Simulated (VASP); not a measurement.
# SrCl2 in VASP: notebook

Aim: see how the results for SrCl2 move with the level of theory and the settings. Levels: LDA, PBEsol. Tasks: single point.

Program: VASP 6.6.1. These are calculated values, not measurements. Logs are shortened: lines on timing, memory, paths and dates and some standing lists are left out, and cuts for length are marked.

## Step 1: The cell of the first run

The cell holds a slab with vacuum, 3 atoms: a = 4.312 Å, b = 4.312 Å, c = 30.643 Å, α = 90.00°, β = 90.00°, γ = 120.00°.

## Step 2: Single point, LDA

File INCAR:

```
ALGO = Normal
DIPOL = 0.5 0.5 0.294
EDIFF = 1E-7
ENCUT = 520
IDIPOL = 3
ISIF = 2
ISMEAR = -1
LASPH = T
LCHARG = F
LDIPOL = T
LREAL = F
LWAVE = F
NBANDS = 19
NELM = 100
PREC = Accurate
SIGMA = 0.02
```

File KPOINTS:

```
k-points
0
Gamma
  6 6 1
```

File POSCAR:

```
SrCl2
1.0
    4.3116679165      0.0000000000      0.0000000000
   -2.1558339583      3.7340139484      0.0000000000
    0.0000000000      0.0000000000     30.6433977160
Sr Cl
1 2
Direct
    0.0000000000      0.0000000000      0.2937011125
    0.3333333333      0.6666666667      0.3383831248
    0.6666666667      0.3333333333      0.2490191002
```

Potentials or basis: VASP PAW LDA potentials, release 64 (Sr_sv, Cl).

Run with:

```sh
$ cat potpaw_LDA.64/Sr_sv/POTCAR potpaw_LDA.64/Cl/POTCAR > POTCAR
$ mpirun -np 1 vasp_std > vasp.out
```

OUTCAR:

```text
EDIFF = 1E-7
   ENCUT = 520
   ISIF = 2
   ISMEAR = -1
   LASPH = T
   LREAL = F
   NELM = 100
   PREC = Accurate

 ion  position               nearest neighbor table
   1  0.000  0.000  0.294-   2 2.84   3 2.84   3 2.84   2 2.84   3 2.84   2 2.84
   2  0.333  0.667  0.338-   1 2.84   1 2.84   1 2.84
   3  0.667  0.333  0.249-   1 2.84   1 2.84   1 2.84

  LATTYP: Found a hexagonal cell.
 ALAT       =     4.3116679165
 C/A-ratio  =     7.1070867027

  Lattice vectors:

 A1 = (   4.3116679165,   0.0000000000,   0.0000000000)
 A2 = (  -2.1558339583,   3.7340139484,   0.0000000000)
 A3 = (   0.0000000000,   0.0000000000,  30.6433977160)

Analysis of symmetry for initial positions (statically):
=====================================================================
 Subroutine PRICEL returns:
 Original cell was already a primitive cell.

 Routine SETGRP: Setting up the symmetry group for a
 hexagonal supercell.

 Subroutine GETGRP returns: Found 12 space group operations
 (whereof  6 operations were pure point group operations)
 out of a pool of 24 trial point group operations.

The static configuration has the point symmetry C_3v.
 The point group associated with its full space group is D_3d.

Analysis of symmetry for dynamics (positions and initial velocities):
=====================================================================
 Subroutine PRICEL returns:
 Original cell was already a primitive cell.

 Routine SETGRP: Setting up the symmetry group for a
 hexagonal supercell.

 Subroutine GETGRP returns: Found 12 space group operations
 (whereof  6 operations were pure point group operations)
 out of a pool of 24 trial point group operations.

The dynamic configuration has the point symmetry C_3v.
 The point group associated with its full space group is D_3d.

 Subroutine INISYM returns: Found 12 space group operations
 (whereof  6 operations are pure point group operations),
 and found     1 'primitive' translations

----------------------------------------------------------------------------------------

                                     Primitive cell

  volume of cell :     493.3534

  direct lattice vectors                    reciprocal lattice vectors
     4.311667917  0.000000000  0.000000000     0.231928808  0.133904160  0.000000000
    -2.155833958  3.734013948  0.000000000     0.000000000  0.267808319  0.000000000
     0.000000000  0.000000000 30.643397716     0.000000000  0.000000000  0.032633457

  length of vectors
     4.311667917  4.311667917 30.643397716     0.267808319  0.267808319  0.032633457
[... 71 lines left out ...]
   ISIF   =      2    stress and relaxation
   ISYM   =      2    0-nonsym 1-usesym 2-fastsym
   POTIM  = 0.5000    time-step for ionic-motion
   TEBEG  =    0.0;   TEEND  =   0.0 temperature during run
   PSTRESS=    0.0 pullay stress
   NELECT =      24.0000    total number of electrons
   NUPDOWN=      -1.0000    fix difference up-down
   EMIN   =  10.00;   EMAX   =-10.00  energy-range for DOS
   EFERMI =   0.00;   METHOD = LEGACY
   ISMEAR =    -1;   SIGMA  =   0.02  broadening in eV -4-tet -1-fermi 0-gaus
   EFERMI_NEDOS =   21; number of points for ismear=-14 and -15
   IALGO  =     38    algorithm
   IMIX   =      4    mixing-type and parameters
     AMIX     =   0.40;   BMIX     =  1.00
     AMIX_MAG =   1.60;   BMIX_MAG =  1.00
  volume/ion in A,a.u.               =     164.45      1109.77
  Fermi-wavevector in a.u.,A,eV,Ry     =   0.597621  1.129340  4.859333  0.357151
  Thomas-Fermi vector in A             =   1.648416
   LORBIT       =      0    0 simple, 1 ext, 2 COOP (PROOUT), +10 PAW based schemes
   GGA     = CA    functional components
   LHFCALC =     F    Hartree Fock is set to
   AEXX    =    0.0000 exact exchange contribution
   IVDW    =     0    specifies the selected vdW correction
   LEPSILON=     F    determine dielectric tensor
   LRPA    =     F    only Hartree local field effects (RPA)
 non-spin polarized calculation
  energy-cutoff  :      520.00
  volume of cell :      493.35
 maximum number of plane-waves:     13350
   NGX = 17   NGY = 17   NGZ =113

 dipolmoment           0.000000      0.000000      0.000000 electrons x Angstroem

 number of electron      23.9999998 magnetization

 dipolmoment           0.000000      0.000000     -0.000000 electrons x Angstroem

 Free energy of the ion-electron system (eV)
  ---------------------------------------------------
  ext. energy  EPLUGINS =         0.00000000
  ---------------------------------------------------
  free energy    TOTEN  =       -13.63938229 eV

  energy without entropy =      -13.63938229  energy(sigma->0) =      -13.63938229

 E-fermi :  -6.3805     XC(G=0):  -1.8082

 val. band max:       -6.8858767426   @ k =   0.1667   0.1667   0.0000
 cond. band min:      -1.1238638902   @ k =   0.0000   0.0000   0.0000
 fundamental gap:      5.7620128524
 Fermi energy:        -6.3805344252

 k-point     1 :       0.0000    0.0000    0.0000
  band No.  band energies     occupation
      1     -38.7324      2.00000
      2     -21.2492      2.00000
      3     -20.8450      2.00000
      4     -20.8450      2.00000
      5     -19.3366      2.00000
      6     -18.6022      2.00000
[... 131 lines left out ...]
      6     -18.7474      2.00000
[... 11 lines left out ...]
     18       2.8086      0.00000
     19       3.3981      0.00000

------------------------ aborting loop because EDIFF is reached ----------------------------------------

 vacuum level on the upper side and lower side of the slab       (xc-potential included)        -0.006        -0.006

  FORCE on cell =-STRESS in cart. coord.  units (eV):
  Direction    XX          YY          ZZ          XY          YZ          ZX
  --------------------------------------------------------------------------------------
  -------------------------------------------------------------------------------------
  Total        0.0963619      0.0963619      0.0601141     -0.0000000      0.0000000      0.0000000
  in kB        0.3129376      0.3129376      0.1952221     -0.0000000      0.0000000      0.0000000
  external PRESSURE =       0.2736991 kB  Pullay stress =       0.0000000 kB

 VOLUME and BASIS-vectors are now :
 -----------------------------------------------------------------------------
  energy-cutoff  :      520.00
  volume of cell :      493.35
      direct lattice vectors                 reciprocal lattice vectors
     4.311667917  0.000000000  0.000000000     0.231928808  0.133904160  0.000000000
    -2.155833958  3.734013948  0.000000000     0.000000000  0.267808319  0.000000000
     0.000000000  0.000000000 30.643397716     0.000000000  0.000000000  0.032633457

 POSITION                                       TOTAL-FORCE (eV/Angst)
 -----------------------------------------------------------------------------------
      0.00000      0.00000      9.00000        -0.000000     -0.000000      0.000000
     -0.00000      2.48934     10.36921         0.000000     -0.000000      0.031338
      2.15583      1.24467      7.63079        -0.000000      0.000000     -0.031338
 -----------------------------------------------------------------------------------
    total drift:                               -0.000000     -0.000000     -0.000002

  FREE ENERGIE OF THE ION-ELECTRON SYSTEM (eV)
  ---------------------------------------------------
  free  energy   TOTEN  =       -13.6393822946 eV

  energy  without entropy=      -13.6393822946  energy(sigma->0) =      -13.63938229

 vacuum level on the upper side and lower side of the slab         1.285         1.285
```

OSZICAR:

```text
N       E                     dE             d eps       ncg     rms          rms(c)
DAV:   1     0.190845844648E+03    0.19085E+03   -0.86906E+03   314   0.865E+02
DAV:   2     0.208272234817E+02   -0.17002E+03   -0.16290E+03   386   0.182E+02
DAV:   3    -0.123061796735E+02   -0.33133E+02   -0.33040E+02   348   0.797E+01
[... 17 lines left out ...]
DAV:  21    -0.136393803513E+02   -0.54412E-05   -0.16804E-07   322   0.981E-04    0.292E-04
DAV:  22    -0.136393808980E+02   -0.54669E-06    0.35704E-09   348   0.164E-04    0.184E-04
DAV:  23    -0.136393819863E+02   -0.10883E-05   -0.29502E-09   281   0.294E-04    0.117E-04
DAV:  24    -0.136393822034E+02   -0.21713E-06    0.47801E-09   308   0.110E-04    0.752E-05
DAV:  25    -0.136393822946E+02   -0.91202E-07    0.51588E-09   273   0.853E-05
   1 F= -.13639382E+02 E0= -.13639382E+02  d E =-.257392E-11
```

Wall time 64 s (1 thread of Intel Xeon 6975P-C (Granite Rapids), shared host); peak memory 0.42 GiB.

What came out:

| Quantity | Value |
| --- | --- |
| Free energy | -13.6394 eV |
| Largest force | 0.031 eV/Å |
| Band gap on the k mesh | 5.76 eV, indirect (least direct gap 5.89 eV) |

Forces in eV/Å, atoms in the order of the input:
```
Sr   0.000  0.000  0.000
Cl   0.000  0.000  0.031
Cl   0.000  0.000 -0.031
```

## Step 3: Single point, PBEsol

This run uses another cell than the first one, of 169.86 Å³/atom, 1.033 times its volume.

File INCAR:

```
SYSTEM = SrCl2
  PREC = Accurate
  ENCUT = 520
  EDIFF = 1E-6
  ISMEAR = -1
  SIGMA = 0.02
  LREAL = .FALSE.
  LASPH = .TRUE.
  NELM = 80
  ALGO = Normal
  ISIF = 2
  LWAVE = .FALSE.
  LCHARG = .FALSE.
  LDIPOL = .TRUE.
  IDIPOL = 3
  DIPOL = 0.5 0.5 0.294
  GGA = PS
  NBANDS = 19
```

File KPOINTS:

```
regular mesh
0
G
  6 6 1
  0 0 0
```

File POSCAR:

```
SrCl2
1.0
    4.3820479263      0.0000000000      0.0000000000
   -2.1910239632      3.7949648248      0.0000000000
    0.0000000000      0.0000000000     30.6433977160
Sr Cl
1 2
Direct
    0.0000000000      0.0000000000      0.2937011125
    0.3333333333      0.6666666667      0.3386785891
    0.6666666667      0.3333333333      0.2487236359
```

Potentials or basis: VASP PAW PBE potentials, release 64 (Sr_sv, Cl).

Run with:

```sh
$ cat potpaw_PBE.64/Sr_sv/POTCAR potpaw_PBE.64/Cl/POTCAR > POTCAR
$ mpirun -np 1 vasp_std > vasp.out
```

It took 89 s on 1 thread of Intel Xeon 6975P-C (Granite Rapids), shared host; peak memory 0.65 GiB.

Results (log left out):

- Free energy: -13.0901 eV
- Largest force: 0.027 eV/Å
- Band gap on the k mesh: 5.85 eV, indirect (least direct gap 5.95 eV)

Forces on the atoms (eV/Å):
```
Sr   0.000  0.000  0.000
Cl   0.000  0.000  0.027
Cl   0.000  0.000 -0.027
```

Levels at points of the mesh, in eV from the valence-band top:
```csv
k point,band 8,band 9,band 10,band 11,band 12,band 13,band 14,band 15,band 16,band 17
"(0.00, 0.00, 0.00)",-1.06,-1.06,-0.15,-0.15,-0.10,5.85,6.88,6.88,7.21,7.79
"(0.50, 0.00, 0.00)",-0.91,-0.73,-0.53,-0.37,-0.24,6.13,7.58,8.37,8.48,8.71
```

Caveat: the PAW data sets were made with another functional, which shifts forces and pressure a little.
